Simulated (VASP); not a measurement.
Input of a VASP 6.6.1 run:

File INCAR:

```
SYSTEM = Co
PREC = Accurate
ENCUT = 520
EDIFF = 1E-6
ISMEAR = -1
SIGMA = 0.08
LREAL = .FALSE.
LASPH = .TRUE.
NELM = 60
ALGO = Normal
ISIF = 2
LWAVE = .FALSE.
LCHARG = .FALSE.
GGA = PE
NBANDS = 16
```

File KPOINTS:

```
Automatic mesh
0
G
  15 15 8
  0 0 0
```

The input POSCAR:

```
Co
1.0
    2.4365880777      0.0000000000      0.0000000000
   -1.2182940388      2.1101471738      0.0000000000
    0.0000000000      0.0000000000      3.9803419532
Co
2
Direct
    0.6666666667      0.3333333333      0.2598610000
    0.3333333333      0.6666666667      0.7401390000
```

Potentials or basis: VASP PAW PBE potentials, release 64 (Co).

Run with:

```bash
$ cat potpaw_PBE.64/Co/POTCAR > POTCAR
$ mpirun -np 1 vasp_std > vasp.out
```

(1) What does it give for the pressure?

(2) What does it give for the largest force?

## Answers

(1) 3.0 GPa.

(2) 0.774 eV/Å.

Caveat: the run has no spin polarisation.

Timing: the PBE single point behind this (2 atoms in its input) needed 35 s of wall time on one MPI rank of Intel Xeon 6975P-C (Granite Rapids). The host was shared with other jobs.
